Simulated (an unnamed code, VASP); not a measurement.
**Sc in VASP and in the unnamed code**

```xyz
1
Lattice="0.0000 2.1854 2.2705 2.1854 0.0000 2.2705 2.1854 2.1854 0.0000" Properties=species:S:1:pos:R:3 pbc="T T T"
Sc    0.0000    0.0000    0.0000
```

Change from the starting cell: strain -0.0375 x Voigt [1, 1, 0, 0, 0, 0], atoms carried along.

Alike in both runs: task single point; functional PBEsol; k mesh 18 × 18 × 18; occupations gaussian, width 0.15 eV; no spin polarisation.

```csv
,VASP,unnamed code
version,VASP 6.6.1,unnamed code
potentials or method,"VASP PAW PBE potentials, release 64 (Sc_sv)","scalar-relativistic, plane waves, PAW"
plane-wave cutoff (eV),520,420
valence electrons in the cell,11,11
```

```tsv
	VASP	unnamed code	unnamed code less VASP
gap on the k mesh at the Fermi level (eV)	none	none	-
pressure (GPa)	5.2	5.2	-0.02
traceless stress, the component that is largest in VASP (GPa)	-0.86	-0.86	+0.005
```

VASP's potentials were made for PBE, not for PBEsol. A gap of «none» marks a metal or a gap that the smearing closes. With one functional, cell and mesh, what is left measures potentials, basis and numerics.

How long it took:

- unnamed code: 4.1 s of wall time on 1 thread of an Arm Neoverse V2, started by `dft run input.yaml --threads 1 --pin off --max-ram 2560MiB --backend cpu --events-out ev --progress --plain --runs-dir out`.

Each run was timed once on a host shared with other jobs, which can slow it. A run may also have computed things that aren't shown. The unnamed code was a development build. These times show the scale of the cost.
